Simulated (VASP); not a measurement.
Set up this calculation in VASP 6.6.1, as the native input.

- Task: single point
- Functional: LDA
- Potentials or basis: VASP PAW LDA potentials, release 64 (H, Si, F)
- Cutoff: 520 eV
- k mesh: 1 × 1 × 1
- Occupations: fermi-dirac, width 0.05 eV
- Spin: no spin polarisation
- Dipole correction: no
- Further INCAR settings: ALGO = Normal; EDIFF = 1e-06; NBANDS = 72; NELMDL = -8

The structure of Si10H4F lies in POSCAR:

```
Si10H4F
1.0
    7.6791800000      0.0000000000      0.0000000000
    0.0000000000      7.6791800000      0.0000000000
    0.0000000000      0.0000000000     19.2555000000
H Si F
8 20 2
Direct
    0.4093926695      0.0000000000      0.0519332139
    0.0906086327      0.0000000000      0.0519332139
    0.9093939718      0.0000000000      0.0519332139
    0.5906099349      0.0000000000      0.0519332139
    0.4093926695      0.5000013022      0.0519332139
    0.0906086327      0.5000013022      0.0519332139
    0.9093939718      0.5000013022      0.0519332139
    0.5906099349      0.5000013022      0.0519332139
    0.2500006511      0.0000000000      0.0968814105
    0.7500019533      0.0000000000      0.0968814105
    0.2500006511      0.5000013022      0.0968814105
    0.7500019533      0.5000013022      0.0968814105
    0.2499746067      0.2479170953      0.1548025240
    0.7509265312      0.2462502507      0.1554880424
    0.2497662511      0.7513432424      0.1631378048
    0.7509004868      0.7519552869      0.1629560385
    0.0012501335      0.2321341602      0.2151281452
    0.5003789467      0.2312616712      0.2163589624
    0.0011850224      0.7338543959      0.2212147179
    0.4998841022      0.7346878182      0.2221391291
   -0.0017710224     -0.0203928024      0.2807301810
    0.5064603252     -0.0189994244      0.2841421931
   -0.0018752002      0.4985688576      0.2888473423
    0.5021890358      0.4975401019      0.2882760770
    0.2449089616      0.0817274761      0.3363454597
    0.7699389779      0.0720259194      0.3448832801
    0.2496490511      0.3690107538      0.2868583002
    0.7514343979      0.3591919971      0.2889148555
   -0.0906216549      0.1033704119      0.4089377061
    0.2122622468      0.1893301108      0.4298356314
```

These files were run (other wordings do the same):

INCAR

```
SYSTEM = Si10H4F
  PREC = Accurate
  ENCUT = 520
  EDIFF = 1E-6
  ISMEAR = -1
  SIGMA = 0.05
  LREAL = .FALSE.
  LASPH = .TRUE.
  NELM = 120
  ALGO = Normal
  ISIF = 2
  LWAVE = .FALSE.
  LCHARG = .FALSE.
  GGA = CA
  NBANDS = 72
  GGA_COMPAT = .FALSE.
  NELMDL = -8
```

KPOINTS

```
Automatic mesh
0
G
  1 1 1
  0 0 0
```

Potentials or basis: VASP PAW LDA potentials, release 64 (H, Si, F).

The run is started by

```sh
$ cat potpaw_LDA.64/H/POTCAR potpaw_LDA.64/Si/POTCAR potpaw_LDA.64/F/POTCAR > POTCAR
$ mpirun -np 1 vasp_gam > vasp.out
```

It gave:

```yaml
Largest_force: 3.846 eV/Å
```

Caveat: the k points lie up to 0.82 Å⁻¹ apart, too coarse for converged energies, forces and pressures; there is no dipole correction, which matters where the two faces differ.

Wall time 3 min on 1 thread of Intel Xeon 8481C, with other jobs on the host, peak memory 0.73 GiB.
